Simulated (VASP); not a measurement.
Runs of VASP 6.6.1 on Ba2SeS. Symmetry: P4/mmm, No. 123, tetragonal system. Conventional cell: a = 4.624 Å, b = 4.624 Å, c = 6.541 Å, α = 90.00°, β = 90.00°, γ = 90.00°. S (site symmetry 4/mmm) has 6 Ba at 3.27 Å within 4.3 Å. Within 4.3 Å of Ba (site symmetry 4/mmm) lie 4 Se at 3.27 Å and 2 S at 3.27 Å. Ba (site symmetry 4/mmm) has 4 S at 3.27 Å and 2 Se at 3.27 Å within 4.3 Å. Se (site symmetry 4/mmm) has 6 Ba at 3.27 Å within 4.3 Å. 

```csv
level,k mesh,cutoff (eV),gap on the mesh (eV),pressure (GPa)
PBEsol,4 × 4 × 2,500,1.88,-0.9
r2SCAN,4 × 4 × 2,550,2.37,0.7
r2SCAN,2 × 2 × 2,550,2.30,(b)
PBE,4 × 4 × 4,500,(a),0.7
```

Alike in all rows: task single point; potentials or basis VASP PAW PBE potentials, release 64 (S, Ba_sv, Se); no spin polarisation; cell as given; smearing gaussian 0.01 eV.

Task: Fill in the values left out.

Result: (a) 2.01; (b) 1.4.

Caveats: some runs use coarse meshes; spin-orbit coupling is left out, which moves the levels of the heavy elements; the PAW data sets were made with another functional, which shifts forces and pressure a little (at least some runs).

A k mesh can miss the band edges, and the runs leave out spin-orbit coupling on Ba, Se.

Wall-clock times with 4 atoms in the input: PBEsol single point, 42 s on one MPI rank of Intel Xeon (Emerald Rapids); r2SCAN single point (2 runs), 93 s to 1.7 min each on one MPI rank of Intel Xeon 8481C; PBE single point, 1.7 min on one MPI rank of Intel Xeon 8481C. Launch command: `mpirun -np 1 vasp_std > vasp.out`. This isn't a like-for-like benchmark. The hosts were shared with other jobs.
